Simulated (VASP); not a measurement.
Set up this calculation in VASP 6.6.1, as the native input.

```yaml
Task: single point
Functional: PBEsol
Dispersion: D3(BJ)
Potentials_or_basis: VASP PAW PBE potentials, release 64 (Mo_sv, S)
Cutoff: 520 eV
k_mesh: 14 × 14 × 3
Occupations: gaussian, width 0.15 eV
Spin: no spin polarisation
Dipole_correction: no
Further_INCAR_settings: ALGO = Normal; EDIFF = 1e-06; NBANDS = 49
```

The structure of MoS2 lies in POSCAR:

```
MoS2
1.0
   -1.5399048628     -2.6671934611      0.0000000000
    1.5399048628     -2.6671934611      0.0000000000
    0.0000000000     -2.2226612176     17.3911508613
Mo S
3 6
Direct
    0.2639027778      0.2639027778      0.1666333333
    0.4583472222      0.4583472222      0.4999666667
    0.6527916667      0.6527916667      0.8333000000
    0.7531134299      0.7531134299      0.5925277682
   -0.0524421256     -0.0524421256      0.9258611015
    0.5586689855      0.5586689855      0.2591944349
    0.9691365701      0.9691365701      0.0740722318
    0.1635810145      0.1635810145      0.4074055651
    0.3580254590      0.3580254590      0.7407388985
```

These files were run (other wordings do the same):

INCAR

```
PREC = Accurate
ENCUT = 520
EDIFF = 1E-6
ISMEAR = 0
SIGMA = 0.15
LREAL = F
LASPH = T
NELM = 80
ALGO = Normal
ISIF = 2
LWAVE = F
LCHARG = T
GGA = PS
IVDW = 12
LELF = T
LVHAR = T
NBANDS = 49
```

KPOINTS

```
regular mesh
0
Gamma
  14 14 3
```

Potentials or basis: VASP PAW PBE potentials, release 64 (Mo_sv, S).

Run with:

```sh
$ cat potpaw_PBE.64/Mo_sv/POTCAR potpaw_PBE.64/S/POTCAR > POTCAR
$ mpirun -np 1 vasp_std > vasp.out
```

Results of the run:

```yaml
Pressure: 1.4 GPa
Largest_force: 1.077 eV/Å
Band_gap_on_the_k_mesh: zero (bands 39 and 40 overlap by 0.54 eV)
Dispersion_energy_per_atom: -0.415 eV
```

Caveat: the PAW data sets were made with another functional, which shifts forces and pressure a little.

It took 11 min on 1 thread of AMD EPYC 9R45 96-Core Processor (Zen 5) (shared host), peak memory 0.83 GiB.
